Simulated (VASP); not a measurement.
# Cr (Im-3m) in VASP: a series of runs, part 2 of 2

VASP 6.6.1.

**4. Single point, r2SCAN**

File POSCAR:

```
Cr
1.0
   -1.4149597590      1.4149597590      1.4149597590
    1.4149597590     -1.4149597590      1.4149597590
    1.4149597590      1.4149597590     -1.4149597590
Cr
1
Direct
    0.0000000000      0.0000000000      0.0000000000
```

File INCAR.step1:

```
SYSTEM = Cr
PREC     = Accurate       ! precision mode
ENCUT    = 550            ! plane-wave cutoff, eV
ISMEAR   = -1             ! smearing method
SIGMA    = 0.1            ! smearing width, eV
LREAL    = .FALSE.        ! projectors in reciprocal space
LASPH    = .TRUE.         ! aspherical terms in the spheres
NELM     = 120            ! most SCF steps
NBANDS   = 12             ! bands
GGA      = PE             ! functional
ALGO     = Normal         ! electronic algorithm
EDIFF    = 1E-5           ! SCF threshold, eV
LWAVE    = .TRUE.         ! write WAVECAR
LCHARG   = .FALSE.        ! write CHGCAR
GGA_COMPAT= .FALSE.
```

File INCAR.step2:

```
SYSTEM = Cr
PREC     = Accurate       ! precision mode
ENCUT    = 550            ! plane-wave cutoff, eV
EDIFF    = 1E-6           ! SCF threshold, eV
ISMEAR   = -1             ! smearing method
SIGMA    = 0.1            ! smearing width, eV
LREAL    = .FALSE.        ! projectors in reciprocal space
LASPH    = .TRUE.         ! aspherical terms in the spheres
NELM     = 120            ! most SCF steps
ALGO     = Normal         ! electronic algorithm
ISIF     = 2              ! what is computed and relaxed
LWAVE    = .FALSE.        ! write WAVECAR
LCHARG   = .FALSE.        ! write CHGCAR
METAGGA  = R2SCAN         ! meta-GGA
LMIXTAU  = .TRUE.       
NBANDS   = 12             ! bands
ISTART   = 1            
GGA_COMPAT= .FALSE.
```

File KPOINTS:

```
regular mesh
0
G
  15 15 15
  0 0 0
```

Potentials or basis: VASP PAW PBE potentials, release 64 (Cr_pv).

Command:

```
$ cat potpaw_PBE.64/Cr_pv/POTCAR > POTCAR
$ cp INCAR.step1 INCAR
$ mpirun -np 1 vasp_std > vasp.out
$ cp INCAR.step2 INCAR
$ mpirun -np 1 vasp_std > vasp.out
```

OUTCAR:

```text
SYSTEM = Cr
   PREC = Accurate
   ENCUT = 550
   EDIFF = 1E-6
   ISMEAR = -1
   LREAL = .FALSE.
   LASPH = .TRUE.
   NELM = 120
   ISIF = 2
   METAGGA = R2SCAN
   ISTART = 1

 ion  position               nearest neighbor table
   1  0.000  0.000  0.000-

  LATTYP: Found a body centered cubic cell.
 ALAT       =     2.8299195180

  Lattice vectors:

 A1 = (  -1.4149597590,   1.4149597590,   1.4149597590)
 A2 = (   1.4149597590,  -1.4149597590,   1.4149597590)
 A3 = (   1.4149597590,   1.4149597590,  -1.4149597590)

Analysis of symmetry for initial positions (statically):
=====================================================================
 Subroutine PRICEL returns:
 Original cell was already a primitive cell.

 Routine SETGRP: Setting up the symmetry group for a
 body centered cubic supercell.

 Subroutine GETGRP returns: Found 48 space group operations
 (whereof 48 operations were pure point group operations)
 out of a pool of 48 trial point group operations.

The static configuration has the point symmetry O_h .

Analysis of symmetry for dynamics (positions and initial velocities):
=====================================================================
 Subroutine PRICEL returns:
 Original cell was already a primitive cell.

 Routine SETGRP: Setting up the symmetry group for a
 body centered cubic supercell.

 Subroutine GETGRP returns: Found 48 space group operations
 (whereof 48 operations were pure point group operations)
 out of a pool of 48 trial point group operations.

The dynamic configuration has the point symmetry O_h .

 Subroutine INISYM returns: Found 48 space group operations
 (whereof 48 operations are pure point group operations),
 and found     1 'primitive' translations

----------------------------------------------------------------------------------------

                                     Primitive cell

  volume of cell :      11.3316

[... 111 lines left out ...]
   METAGGA = R2SCAN    functional components
   LHFCALC =     F    Hartree Fock is set to
   AEXX    =    0.0000 exact exchange contribution
   IVDW    =     0    specifies the selected vdW correction
   LEPSILON=     F    determine dielectric tensor
   LRPA    =     F    only Hartree local field effects (RPA)
 non-spin polarized calculation
  energy-cutoff  :      550.00
  volume of cell :       11.33
 maximum number of plane-waves:       350
   NGX =  9   NGY =  9   NGZ =  9

 number of electron      12.0000002 magnetization

 Free energy of the ion-electron system (eV)
  ---------------------------------------------------
  ext. energy  EPLUGINS =         0.00000000
  ---------------------------------------------------
  free energy    TOTEN  =       -14.81349751 eV

  energy without entropy =      -14.78883118  energy(sigma->0) =      -14.80116434

 E-fermi :  11.1740     XC(G=0): -15.1111

 val. band max:       11.1516707545   @ k =  -0.2000   0.2000   0.1333
 cond. band min:      11.1788994138   @ k =   0.0667   0.0667   0.0667
 fundamental gap:      0.0272286594
 Fermi energy:        11.1739910328

 k-point     1 :       0.0000    0.0000    0.0000
  band No.  band energies     occupation
      1     -33.1101      2.00000
      2     -33.1101      2.00000
      3     -33.1101      2.00000
      4       2.7033      2.00000
      5      10.2088      1.99987
      6      10.2088      1.99987
      7      10.2088      1.99987
      8      12.6341      0.00000
      9      12.6341      0.00000
     10      14.4157      0.00000
     11      34.4425      0.00000
     12      34.4425      0.00000
[... 331 lines left out ...]
 k-point    24 :       0.4000    0.2000    0.0000
  band No.  band energies     occupation
      1     -34.0009      2.00000
      2     -33.5722      2.00000
      3     -33.2109      2.00000
      4       7.3792      2.00000
      5       8.6429      2.00000
      6       9.9542      1.99999
      7      12.4919      0.00000
      8      13.1654      0.00000
      9      14.3418      0.00000
     10      17.1717      0.00000
     11      21.6427      0.00000
     12      25.8610      0.00000

 [... further k-points ...]

------------------------ aborting loop because EDIFF is reached ----------------------------------------

  FORCE on cell =-STRESS in cart. coord.  units (eV):
  Direction    XX          YY          ZZ          XY          YZ          ZX
  --------------------------------------------------------------------------------------
  -------------------------------------------------------------------------------------
  Total        0.0447699      0.0447699      0.0447699      0.0000000      0.0000000      0.0000000
  in kB        6.3300158      6.3300158      6.3300158      0.0000000      0.0000000      0.0000000
  external PRESSURE =       6.3300158 kB  Pullay stress =       0.0000000 kB

 VOLUME and BASIS-vectors are now :
 -----------------------------------------------------------------------------
  energy-cutoff  :      550.00
  volume of cell :       11.33
      direct lattice vectors                 reciprocal lattice vectors
    -1.414959759  1.414959759  1.414959759     0.000000000  0.353366940  0.353366940
     1.414959759 -1.414959759  1.414959759     0.353366940  0.000000000  0.353366940
     1.414959759  1.414959759 -1.414959759     0.353366940  0.353366940  0.000000000

 POSITION                                       TOTAL-FORCE (eV/Angst)
 -----------------------------------------------------------------------------------
      0.00000      0.00000      0.00000         0.000000     -0.000000     -0.000000
 -----------------------------------------------------------------------------------
    total drift:                               -0.000000     -0.000000      0.000000

  FREE ENERGIE OF THE ION-ELECTRON SYSTEM (eV)
  ---------------------------------------------------
  free  energy   TOTEN  =       -14.8134975090 eV

  energy  without entropy=      -14.7888311753  energy(sigma->0) =      -14.80116434
```

OUTCAR.step1:

```text
SYSTEM = Cr
   PREC = Accurate
   ENCUT = 550
   ISMEAR = -1
   LREAL = .FALSE.
   LASPH = .TRUE.
[... 576 lines left out ...]
 -----------------------------------------------------------------------------------
      0.00000      0.00000      0.00000         0.000000     -0.000000      0.000000
 -----------------------------------------------------------------------------------
    total drift:                                0.000000     -0.000000      0.000000

  FREE ENERGIE OF THE ION-ELECTRON SYSTEM (eV)
  ---------------------------------------------------
  free  energy   TOTEN  =        -9.5219134966 eV

  energy  without entropy=       -9.4944470378  energy(sigma->0) =       -9.50818027
```

It took 2.8 min on 1 thread of Intel Xeon 8259CL, shared host; peak memory 0.11 GiB.

Results:

| Quantity | Value |
| --- | --- |
| Free energy | -14.8135 eV |
| Pressure | 0.6 GPa |
| Band gap on the k mesh | zero (bands 6 and 7 overlap by 3.41 eV) |

Levels at points of the mesh, in eV from the Fermi level:
| k point | band 3 | band 4 | band 5 | band 6 | band 7 | band 8 | band 9 | band 10 |
| --- | --- | --- | --- | --- | --- | --- | --- | --- |
| (0.00, 0.00, 0.00) | -44.28 | -8.47 | -0.97 | -0.97 | -0.97 | 1.46 | 1.46 | 3.24 |

Caveat: the PAW data sets were made with another functional, which shifts forces and pressure a little; the run has no spin polarisation.

**5. Single point, r2SCAN**

POSCAR is that of step 4.

File INCAR.step1:

```
PREC = Accurate
ENCUT = 550
ISMEAR = -1
SIGMA = 0.1
LREAL = False
LASPH = True
NELM = 120
NBANDS = 12
GGA = PE
ALGO = Normal
EDIFF = 1E-5
LWAVE = True
LCHARG = False
GGA_COMPAT = False
```

File INCAR.step2:

```
PREC = Accurate
ENCUT = 550
EDIFF = 1E-6
ISMEAR = -1
SIGMA = 0.1
LREAL = False
LASPH = True
NELM = 120
ALGO = Normal
ISIF = 2
LWAVE = False
LCHARG = False
METAGGA = R2SCAN
LMIXTAU = True
NBANDS = 12
ISTART = 1
GGA_COMPAT = False
```

File KPOINTS:

```
Automatic mesh
0
Gamma
  15 15 15
```

Command:

```
$ cat potpaw_PBE.64/Cr_pv/POTCAR > POTCAR
$ cp INCAR.step1 INCAR
$ mpirun -np 1 vasp_std > vasp.out
$ cp INCAR.step2 INCAR
$ mpirun -np 1 vasp_std > vasp.out
```

Run time: 2.7 min. Hardware: 1 thread of Intel Xeon 8259CL, shared host; peak memory 0.11 GiB.

Results (log left out):

```
Free energy            : -14.8135 eV
Pressure               : 0.6 GPa
Band gap on the k mesh : zero (bands 6 and 7 overlap by 3.41 eV)
```

Levels at points of the mesh, in eV from the Fermi level:
```
           k point  band 2  band 3  band 4  band 5  band 6  band 7  band 8  band 9  band 10  band 11
(0.00, 0.00, 0.00)  -44.28  -44.28   -8.47   -0.97   -0.97   -0.97    1.46    1.46     3.24    23.27
```

Caveat: the PAW data sets were made with another functional, which shifts forces and pressure a little; the run has no spin polarisation. Spin polarisation is off, so any magnetic state and its effect on volume and gap are missing.

**6. Single point, r2SCAN**

POSCAR is that of step 5.

File INCAR.step1:

```
SYSTEM = Cr
PREC = Accurate
ENCUT = 550
ISMEAR = -1
SIGMA = 0.01
LREAL = .False.
LASPH = .True.
NELM = 120
NBANDS = 12
GGA = PE
ALGO = Normal
EDIFF = 1E-5
LWAVE = .True.
LCHARG = .False.
GGA_COMPAT = .False.
```

File INCAR.step2:

```
SYSTEM = Cr
PREC = Accurate
ENCUT = 550
EDIFF = 1E-6
ISMEAR = -1
SIGMA = 0.01
LREAL = .False.
LASPH = .True.
NELM = 120
ALGO = Normal
ISIF = 2
LWAVE = .False.
LCHARG = .True.
METAGGA = R2SCAN
LMIXTAU = .True.
LELF = .True.
LVHAR = .True.
NBANDS = 12
ISTART = 1
GGA_COMPAT = .False.
```

File KPOINTS:

```
Automatic mesh
0
Gamma
  15 15 15
  0 0 0
```

Potentials or basis: VASP PAW PBE potentials, release 64 (Cr_pv).

Command:

```
$ cat potpaw_PBE.64/Cr_pv/POTCAR > POTCAR
$ cp INCAR.step1 INCAR
$ mpirun -np 1 vasp_std > vasp.out
$ cp INCAR.step2 INCAR
$ mpirun -np 1 vasp_std > vasp.out
```

Wall time 2.8 min (1 thread of Intel Xeon 8259CL, shared host); peak memory 0.11 GiB.

Results (log left out):

- Free energy: -14.7994 eV
- Pressure: 0.5 GPa
- Band gap on the k mesh: zero (bands 6 and 7 overlap by 3.41 eV)

Levels at points of the mesh, in eV from the Fermi level:
| k point | band 4 | band 5 | band 6 | band 7 | band 8 | band 9 |
| --- | --- | --- | --- | --- | --- | --- |
| (0.00, 0.00, 0.00) | -8.46 | -0.96 | -0.96 | -0.96 | 1.46 | 1.46 |

Caveat: the PAW data sets were made with another functional, which shifts forces and pressure a little; the run has no spin polarisation. Spin polarisation is off, so any magnetic state and its effect on volume and gap are missing.

**7. The runs side by side**

```csv
k mesh,smearing,gap on the mesh (eV),pressure (GPa)
9 × 9 × 9,fermi-dirac 0.1 eV,none,0.4
12 × 12 × 12,fermi-dirac 0.1 eV,none,0.2
15 × 15 × 15,fermi-dirac 0.1 eV,none,0.6
15 × 15 × 15,fermi-dirac 0.01 eV,none,0.5
```

Alike in all rows: task single point; level r2SCAN; potentials or basis VASP PAW PBE potentials, release 64 (Cr_pv); no spin polarisation; cell as given; cutoff (eV) 550.

Caveats: the PAW data sets were made with another functional, which shifts forces and pressure a little; the run has no spin polarisation.

Absolute energies hang on the potentials; compare differences alone.

The gap in the log of VASP goes by the Fermi energy; the results here count the filled bands.